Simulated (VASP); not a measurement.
Write the native input for VASP 6.6.1 that does the following.

```
Task                   : single point
Functional             : PBE
Potentials or basis    : VASP PAW PBE potentials, release 64 (Zr_sv, O)
Cutoff                 : 600 eV
k mesh                 : 5 × 5 × 5
Occupations            : fermi-dirac, width 0.01 eV
Spin                   : no spin polarisation
Dipole correction      : no
Further INCAR settings : ALGO = Normal; EDIFF = 1e-06; NBANDS = 60
```

The structure of ZrO2 lies in POSCAR:

```
ZrO2
1.0
    5.1487000000      0.0000000000      0.0000000000
    0.0000000000      5.2023000000      0.0000000000
   -0.8477618041      0.0000000000      5.2551587544
Zr O
4 8
Direct
    0.2766010373      0.0421414887      0.2097210395
    0.7233989627      0.5421414887      0.2902789605
    0.7233989627      0.9578585113      0.7902789605
    0.2766010373      0.4578585113      0.7097210395
    0.4481881694      0.7575900321      0.4788681040
    0.5518118306      0.2575900321      0.0211318960
    0.5518118306      0.2424099679      0.5211318960
    0.4481881694      0.7424099679      0.9788681040
    0.0701770392      0.3353278205      0.3421788950
    0.9298229608      0.8353278205      0.1578211050
    0.9298229608      0.6646721795      0.6578211050
    0.0701770392      0.1646721795      0.8421788950
```

The input as run:

INCAR

```
PREC     = Accurate       # precision mode
ENCUT    = 600            # plane-wave cutoff, eV
EDIFF    = 1E-6           # SCF threshold, eV
ISMEAR   = -1             # smearing method
SIGMA    = 0.01           # smearing width, eV
LREAL    = F              # projectors in reciprocal space
LASPH    = T              # aspherical terms in the spheres
NELM     = 120            # most SCF steps
ALGO     = Normal         # electronic algorithm
ISIF     = 2              # what is computed and relaxed
LWAVE    = F              # write WAVECAR
LCHARG   = F              # write CHGCAR
GGA      = PE             # functional
NBANDS   = 60             # bands
GGA_COMPAT= F
```

KPOINTS

```
Automatic mesh
0
Gamma
  5 5 5
```

Potentials or basis: VASP PAW PBE potentials, release 64 (Zr_sv, O).

Run with:

```bash
$ cat potpaw_PBE.64/Zr_sv/POTCAR potpaw_PBE.64/O/POTCAR > POTCAR
$ mpirun -np 1 vasp_std > vasp.out
```

Results of the run:

```json
{
  "Pressure": "4.8 GPa",
  "Largest force": "0.020 eV/Å",
  "Band gap on the k mesh": "3.68 eV (least direct gap 3.73 eV)"
}
```

Caveat: the cell stands under pressure.

It took 14 min on 1 thread of Intel Xeon 8259CL, on a shared host, peak memory 0.45 GiB.
